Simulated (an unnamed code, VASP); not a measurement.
**ZrH: VASP beside the unnamed code**

File INCAR:

```
SYSTEM = ZrH
PREC = Accurate ; ENCUT = 520
EDIFF = 1E-6 ; ISMEAR = 0
SIGMA = 0.15 ; LREAL = .False.
LASPH = .True. ; NELM = 60
ALGO = Normal ; ISIF = 2
LWAVE = .False. ; LCHARG = .False.
GGA = PS ; NBANDS = 21
```

The input KPOINTS:

```
Automatic mesh
0
Gamma
  14 14 10
  0 0 0
```

File POSCAR:

```
ZrH
1.0
    3.2427916985      0.0000000000      0.0000000000
    0.0000000000      3.2427916985      0.0000000000
    0.0000000000      0.0000000000      4.9480000000
Zr H
2 2
Direct
    0.0000000000      0.5000000000      0.0000000000
    0.5000000000      0.0000000000      0.5000000000
   -0.0327082425     -0.0327082425      0.6893694422
    0.0000000000      0.0000000000      0.2500000000
```

Input for the unnamed code:

```yaml
crystal:
  lattice:
    - [3.2427916985, 0.0, 0.0]
    - [0.0, 3.2427916985, 0.0]
    - [0.0, 0.0, 4.948]
  atoms:
    - { symbol: Zr, position: [0.0, 0.5, 0.0] }
    - { symbol: Zr, position: [0.5, 0.0, 0.5] }
    - { symbol: H, position: [-0.0327082425, -0.0327082425, 0.6893694422] }
    - { symbol: H, position: [0.0, 0.0, 0.25] }
basis:
  ecutwfc: 420
kpoints:
  mp_grid: { grid: [14, 14, 10] }
hamiltonian:
  xc: pbesol
scf:
  occupations: { method: gaussian, width: 0.15 }
output:
  forces: true
  stress: true
  eigenvalues: true
```

Alike in both runs: task single point; functional PBEsol; k mesh 14 × 14 × 10; occupations gaussian, width 0.15 eV; no spin polarisation.

|  | VASP | unnamed code |
| --- | --- | --- |
| version | VASP 6.6.1 | unnamed code |
| potentials or method | VASP PAW PBE potentials, release 64 (Zr_sv, H) | scalar-relativistic, plane waves, PAW |
| plane-wave cutoff (eV) | 520 | 420 |
| valence electrons in the cell | 26 | 26 |

```csv
,VASP,unnamed code,unnamed code less VASP
gap on the k mesh at the Fermi level (eV),none,none,-
pressure (GPa),-0.7,-0.8,-0.02
"traceless stress, the component that is largest in VASP (GPa)",5.24,5.21,-0.026
rms of the force components (eV/Å),0.803,0.802,-0.0014
```

VASP's potentials were made for PBE, not for PBEsol. Atom by atom the forces differ by 0.002 eV/Å (rms over components). A gap of «none» marks a metal or a gap that the smearing closes.

Run times:

- unnamed code: 57 s of wall time on 1 thread of an Arm Neoverse V2, started by `dft run input.yaml --threads 1 --pin off --max-ram 2560MiB --backend cpu --events-out ev --progress --plain --runs-dir out`.

Each time is that of a single run on a shared host, so it is rough. A run may also have computed things that aren't shown. The unnamed code was a development build.
